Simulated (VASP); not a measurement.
Input of a VASP 6.6.1 run:

File POSCAR:

```
Sr
1.0
    4.2714458806      0.0000000000      0.0000000000
   -2.1357229403      3.6991806434      0.0000000000
    0.0000000000      0.0000000000     14.2522251957
Sr
4
Direct
    0.0000000000      0.0000000000      0.0000000000
    0.3333333333      0.6666666667      0.2500000000
    0.0000000000      0.0000000000      0.5000000000
    0.6666666667      0.3333333333      0.7500000000
```

File INCAR.step1:

```
SYSTEM = Sr
PREC = Accurate
ENCUT = 520
ISMEAR = 0
SIGMA = 0.1
LREAL = .FALSE.
LASPH = .TRUE.
NELM = 80
NBANDS = 28
GGA = PE
ALGO = Normal
EDIFF = 1E-4
LWAVE = .TRUE.
LCHARG = .FALSE.
```

File INCAR.step2:

```
SYSTEM = Sr
PREC = Accurate
ENCUT = 520
EDIFF = 1E-6
ISMEAR = 0
SIGMA = 0.1
LREAL = .FALSE.
LASPH = .TRUE.
NELM = 80
ALGO = Normal
ISIF = 2
LWAVE = .FALSE.
LCHARG = .FALSE.
METAGGA = R2SCAN
LMIXTAU = .TRUE.
NBANDS = 28
ISTART = 1
```

File KPOINTS:

```
Automatic mesh
0
G
  6 6 2
  0 0 0
```

Potentials or basis: VASP PAW PBE potentials, release 64 (Sr_sv).

The run is started by

```sh
$ cat potpaw_PBE.64/Sr_sv/POTCAR > POTCAR
$ cp INCAR.step1 INCAR
$ mpirun -np 1 vasp_std > vasp.out
$ cp INCAR.step2 INCAR
$ mpirun -np 1 vasp_std > vasp.out
```

Task: Estimate the band gap on the k mesh.

Result: Zero (bands 20 and 21 overlap by 0.36 eV).

Task: What does it give for the pressure?

Result: 0.2 GPa.

Stress tensor (GPa, compression positive):
```
0.14 0.00 0.00
0.00 0.14 0.00
0.00 0.00 0.26
```

Caveat: the PAW data sets were made with another functional, which shifts forces and pressure a little.

The r2SCAN single point behind this (4 atoms in its input) took 18 min of wall time on one MPI rank of AMD EPYC 7571. The host was shared with other jobs, which can slow a run.
